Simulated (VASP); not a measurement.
Set up this calculation in VASP 6.6.1, as the native input.

```
Task                   : single point
Functional             : PBEsol
Potentials or basis    : VASP PAW PBE potentials, release 64 (Cd_sv_GW)
Cutoff                 : 630 eV
k mesh                 : 24 × 24 × 10
Occupations            : gaussian, width 0.1 eV
Spin                   : no spin polarisation
Dipole correction      : no
Further INCAR settings : ALGO = Normal; EDIFF = 1e-06; NBANDS = 27
```

The structure of Cd lies in POSCAR:

```
Cd
1.0
    2.9442134660      0.0000000000      0.0000000000
   -1.4721067330      2.5497636557      0.0000000000
    0.0000000000      0.0000000000      5.9469326872
Cd
2
Direct
    0.3333333333      0.6666666667      0.2500000000
    0.6666666667      0.3333333333      0.7500000000
```

This cell differs from its parent crystal: strain along c alone, the other axes held: +6.0 %.

One way to write it, as run:

INCAR

```
PREC = Accurate
ENCUT = 630
EDIFF = 1E-6
ISMEAR = 0
SIGMA = 0.1
LREAL = F
LASPH = T
NELM = 120
ALGO = Normal
ISIF = 2
LWAVE = F
LCHARG = T
GGA = PS
LELF = T
LVHAR = T
NBANDS = 27
GGA_COMPAT = F
```

KPOINTS

```
Automatic mesh
0
Gamma
  24 24 10
```

Potentials or basis: VASP PAW PBE potentials, release 64 (Cd_sv_GW).

Launch:

```console
$ cat potpaw_PBE.64/Cd_sv_GW/POTCAR > POTCAR
$ mpirun -np 1 vasp_std > vasp.out
```

It gave:

| Quantity | Value |
| --- | --- |
| Pressure | -2.2 GPa |
| Band gap on the k mesh | zero (bands 20 and 21 overlap by 4.65 eV) |

Caveat: the cell differs from its parent crystal (strain along c alone, the other axes held: +6.0 %); the PAW data sets were made with another functional, which shifts forces and pressure a little.

It took 2.8 min on 1 thread of Intel(R) Xeon(R) 6975P-C (Granite Rapids), with other jobs on the host, peak memory 0.62 GiB.
